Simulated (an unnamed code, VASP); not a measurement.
One calculation of AlCo3, two programs

The input INCAR:

```
SYSTEM = AlCo3
PREC = Accurate
ENCUT = 520
EDIFF = 1E-6
ISMEAR = 0
SIGMA = 0.1
LREAL = .FALSE.
LASPH = .TRUE.
NELM = 150
ALGO = Fast
ISIF = 2
LWAVE = .FALSE.
LCHARG = .TRUE.
ISPIN = 2
MAGMOM = 0 4.5 4.5 4.5
LORBIT = 11
LMAXMIX = 4
GGA = PS
LELF = .TRUE.
LVHAR = .TRUE.
NBANDS = 27
```

The input KPOINTS:

```
Automatic mesh
0
G
  12 12 12
  0 0 0
```

POSCAR

```
AlCo3
1.0
    3.5749480000      0.0000000000      0.0000000000
    0.0000000000      3.5749480000      0.0000000000
    0.0000000000      0.0000000000      3.5749480000
Al Co
1 3
Direct
    0.0000000000      0.0000000000      0.0000000000
    0.5000000000      0.5000000000      0.0000000000
    0.5000000000      0.0000000000      0.5000000000
    0.0000000000      0.5000000000      0.5000000000
```

Input for the unnamed code:

```yaml
crystal:
  lattice:
    - [3.574948, 0.0, 0.0]
    - [0.0, 3.574948, 0.0]
    - [0.0, 0.0, 3.574948]
  atoms:
    - { symbol: Al, position: [0.0, 0.0, 0.0] }
    - { symbol: Co, position: [0.5, 0.5, 0.0], spin: 4.5 }
    - { symbol: Co, position: [0.5, 0.0, 0.5], spin: 4.5 }
    - { symbol: Co, position: [0.0, 0.5, 0.5], spin: 4.5 }
basis:
  ecutwfc: 420
kpoints:
  mp_grid: { grid: [12, 12, 12] }
hamiltonian:
  xc: pbesol
scf:
  occupations: { method: gaussian, width: 0.1 }
  lower_state_search: "off"
output:
  forces: true
  stress: true
  eigenvalues: true
  populations: true
magnetization:
  spin_polarized: true
```

Alike in both runs: task single point; functional PBEsol; k mesh 12 × 12 × 12; occupations gaussian, width 0.1 eV; collinear spin.

|  | VASP | unnamed code |
| --- | --- | --- |
| version | VASP 6.6.1 | unnamed code |
| potentials or method | VASP PAW PBE potentials, release 64 (Al, Co) | scalar-relativistic, plane waves, PAW |
| plane-wave cutoff (eV) | 520 | 420 |
| valence electrons in the cell | 30 | 54 |

```tsv
	VASP	unnamed code	unnamed code less VASP
gap on the k mesh at the Fermi level (eV)	none	none	-
pressure (GPa)	-7.6	-7.4	+0.23
net moment per atom (μB)	0.96	0.97	+0.006
size of the moment on the site where the two differ most (μB)	1.32	1.35	+0.027
```

VASP's potentials were made for PBE, not for PBEsol. Site moments also hang on the region over which each program counts them. A gap of «none» marks a metal or a gap that the smearing closes. VASP's potentials hold 30 valence electrons a cell and the unnamed code's 54, so a difference there can come from the potentials and not from the codes.

How long it took:

- unnamed code: 23 s of wall time on 1 thread of a virtual AMD Turin (Zen 5), started by `dft run input.yaml --threads 1 --pin off --max-ram 2560MiB --backend cpu --events-out ev --progress --plain --runs-dir out`.

Each run was timed once on a shared host, so it is rough. A time includes anything else that the run computed. The unnamed code was a development build.
